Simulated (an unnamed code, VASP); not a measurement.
## Ga: VASP beside the unnamed code

Contents of INCAR:

```
PREC = Accurate
ENCUT = 520
EDIFF = 1E-7
ISMEAR = -1
SIGMA = 0.05
LREAL = False
LASPH = True
NELM = 100
ALGO = Fast
ISIF = 2
LWAVE = False
LCHARG = False
GGA = PS
NBANDS = 34
```

The input KPOINTS:

```
regular mesh
0
Gamma
  6 6 5
```

Contents of POSCAR:

```
Ga
1.0
    2.2162700000     -3.7538900000      0.0000000000
    2.2162700000      3.7538900000      0.0000000000
    0.0000000000      0.0000000000      4.5240000000
Ga
4
Direct
    0.3451000000      0.6549000000      0.4190000000
    0.1549000000      0.8451000000      0.9190000000
    0.6549000000      0.3451000000      0.5810000000
    0.8451000000      0.1549000000      0.0810000000
```

The input input.yaml:

```yaml
crystal:
  lattice:
    - [2.21627, -3.75389, 0.0]
    - [2.21627, 3.75389, 0.0]
    - [0.0, 0.0, 4.524]
  atoms:
    - { symbol: Ga, position: [0.3451, 0.6549, 0.419] }
    - { symbol: Ga, position: [0.1549, 0.8451, 0.919] }
    - { symbol: Ga, position: [0.6549, 0.3451, 0.581] }
    - { symbol: Ga, position: [0.8451, 0.1549, 0.081] }
hamiltonian:
  xc: pbesol
  pseudopotentials: { kind: paw }
kpoints:
  mp_grid: { grid: [6, 6, 5] }
scf:
  occupations: { method: fermi_dirac, width: 0.05 }
output:
  forces: true
  stress: true
  eigenvalues: true
  write_density: true
  write_potential: true
  elf: true
  volumetric_format: npy
```

Alike in both runs: task single point; functional PBEsol; k mesh 6 × 6 × 5; occupations fermi-dirac, width 0.05 eV; no spin polarisation.

```csv
,VASP,unnamed code
version,VASP 6.6.1,unnamed code
potentials or method,"VASP PAW PBE potentials, release 64 (Ga_d)",unnamed-code PAW
plane-wave cutoff (eV),520,420
valence electrons in the cell,52,52
```

The unnamed code gave:

| Property | Result |
| --- | --- |
| gap on the k mesh at the Fermi level (eV) | none |
| pressure (GPa) | 0.8 |
| traceless stress, the component that is largest in VASP (GPa) | 1.51 |
| rms of the force components (eV/Å) | 0.112 |

Problem. Which values does VASP return?

Solution. gap on the k mesh at the Fermi level (eV): none; pressure (GPa): 0.9; traceless stress, the component that is largest in VASP (GPa): 1.49; rms of the force components (eV/Å): 0.109.

VASP's potentials were made for PBE, not for PBEsol. Atom by atom the forces differ by 0.003 eV/Å (rms over components). A gap of «none» marks a metal or a gap that the smearing closes. The functional is the same, so the differences come from potentials, cutoffs and numerics.

How long it took:

|  | VASP | unnamed code |
| --- | --- | --- |
| wall time | not given | 3.8 s |
| run on | 1 core | 2 threads |
| processor | Intel Xeon 6975P-C (Granite Rapids) | Arm Neoverse V1 |
| launch command | `mpirun -np 1 vasp_std > vasp.out` | `dft run input.yaml --threads 2 --pin off --max-ram 5632MiB --backend cpu --events-out ev --progress --plain --runs-dir out` |

Each run was timed once on a shared host, so it is rough. A time includes anything else that the run computed. The unnamed code was a development build. These times show the scale of the cost.
